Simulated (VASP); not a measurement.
The system is Mg2SO.

```
O S Mg
1.0
     3.62717    0.00000    0.00000
    -1.81359    3.14122    0.00000
     0.00000    0.00000    5.92297
O S Mg
1 1 2
Direct
  0.66667 0.33333 0.99986
  0.33333 0.66667 0.49662
  0.66667 0.33333 0.67017
  0.33333 0.66667 0.08335
```

Base run:

| Item | Value |
| --- | --- |
| Program | VASP 6.6.1 |
| Functional | PBEsol |
| Potentials or basis | VASP PAW PBE potentials, release 64 (O, S, Mg) |
| Cutoff | 600 eV |
| k mesh | 12 × 12 × 4 |
| Occupations | gaussian, width 0.01 eV |
| Spin | no spin polarisation |

Its results: band gap on the k mesh 1.46 eV; pressure -0.2 GPa; largest force 0.102 eV/Å.

Question: After a change of settings the same cell gave: band gap on the k mesh 2.64 eV; pressure -0.3 GPa; largest force 0.020 eV/Å. Which change was it?
A. functional from PBEsol to HSE06; cutoff from 600 eV to 520 eV; k mesh from 12 × 12 × 4 to 6 × 6 × 2
B. functional from PBEsol to r2SCAN; cutoff from 600 eV to 660 eV; k mesh from 12 × 12 × 4 to 6 × 6 × 4
C. functional from PBEsol to PBE; k mesh from 12 × 12 × 4 to 6 × 6 × 4

Answer: A.

Caveats: some runs use coarse meshes; the PAW data sets were made with another functional, which shifts forces and pressure a little.

Wall times with 4 atoms in the input: PBE single point, 31 s; PBEsol single point, 94 s; r2SCAN single point, 2.3 min; HSE06 single point, 20 min. They ran on one MPI rank of Intel Xeon 8259CL. Launch command: `mpirun -np 1 vasp_std > vasp.out`. This isn't a like-for-like benchmark. The hosts were shared with other jobs, which can slow a run.
